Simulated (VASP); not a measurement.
SiGe3O8: single point with PBE

The system is SiGe3O8.

```
CELL_PARAMETERS angstrom
-0.01615 -0.00002 4.42946
-4.41434 2.85292 0.00032
-4.41435 -2.85294 0.00035
ATOMIC_POSITIONS crystal
Si 0.99999 0.00000 0.00000
Ge 0.00000 0.50000 0.50000
Ge 0.50000 0.50000 0.00000
Ge 0.49999 0.00000 0.50001
O 0.70693 0.15223 0.15223
O 0.68528 0.64905 0.64904
O 0.31472 0.35095 0.35095
O 0.29308 0.84777 0.84778
O 0.81220 0.66835 0.14279
O 0.81220 0.14279 0.66836
O 0.18781 0.33164 0.85720
O 0.18780 0.85721 0.33165
```

- Program: VASP 6.6.1
- Task: single point
- Functional: PBE
- Potentials or basis: VASP PAW PBE potentials, release 64 (Si, Ge_d, O)
- Cutoff: 600 eV
- k mesh: 4 × 4 × 4
- Occupations: gaussian, width 0.1 eV
- Spin: no spin polarisation

```yaml
Pressure: -0.2 GPa
Largest_force: 0.024 eV/Å
Band_gap_on_the_k_mesh: 1.90 eV
```

Forces on the atoms (eV/Å):
```
Si   0.000  0.000  0.000
Ge   0.000  0.000  0.000
Ge   0.000  0.000  0.000
Ge   0.001  0.000  0.001
O    0.018  0.000  0.014
O    0.005  0.000  0.010
O   -0.006  0.000 -0.010
O   -0.019  0.000 -0.015
O    0.009  0.001 -0.009
O    0.009 -0.001 -0.009
O   -0.009 -0.002  0.009
O   -0.009  0.001  0.009
```

Stress tensor (GPa, compression positive):
```
-0.29  0.00 -0.02
 0.00  0.11  0.00
-0.02  0.00 -0.28
```

Levels at points of the mesh, in eV from the valence-band top:
| k point | band 43 | band 44 | band 45 | band 46 | band 47 | band 48 | band 49 | band 50 | band 51 | band 52 |
| --- | --- | --- | --- | --- | --- | --- | --- | --- | --- | --- |
| (0.00, 0.00, 0.00) | -1.36 | -1.34 | -0.84 | -0.81 | 0.00 | 1.90 | 5.19 | 5.82 | 6.81 | 7.15 |
| (0.50, 0.00, 0.00) | -1.39 | -1.38 | -1.11 | -0.89 | -0.81 | 4.08 | 4.33 | 4.59 | 6.47 | 7.67 |
| (0.00, 0.50, 0.00) | -1.41 | -1.28 | -1.15 | -0.80 | -0.56 | 4.33 | 4.84 | 6.42 | 8.34 | 8.73 |
| (0.00, 0.00, 0.50) | -1.41 | -1.28 | -1.15 | -0.80 | -0.56 | 4.33 | 4.84 | 6.42 | 8.34 | 8.73 |
| (0.50, 0.50, 0.00) | -1.76 | -1.23 | -1.13 | -1.00 | -0.96 | 4.97 | 5.08 | 5.24 | 7.37 | 9.48 |
| (0.50, 0.00, 0.50) | -1.76 | -1.23 | -1.13 | -1.00 | -0.96 | 4.97 | 5.08 | 5.24 | 7.37 | 9.48 |
| (0.00, 0.50, 0.50) | -1.96 | -1.95 | -1.81 | -0.86 | -0.83 | 4.53 | 4.58 | 5.64 | 7.49 | 7.58 |
| (0.50, 0.50, 0.50) | -1.73 | -1.47 | -1.38 | -1.36 | -1.33 | 4.20 | 4.89 | 5.81 | 8.12 | 8.12 |

It took 10 min on 1 thread of Oxide Virtual Turin-like Processor, on a shared host, peak memory 0.33 GiB.
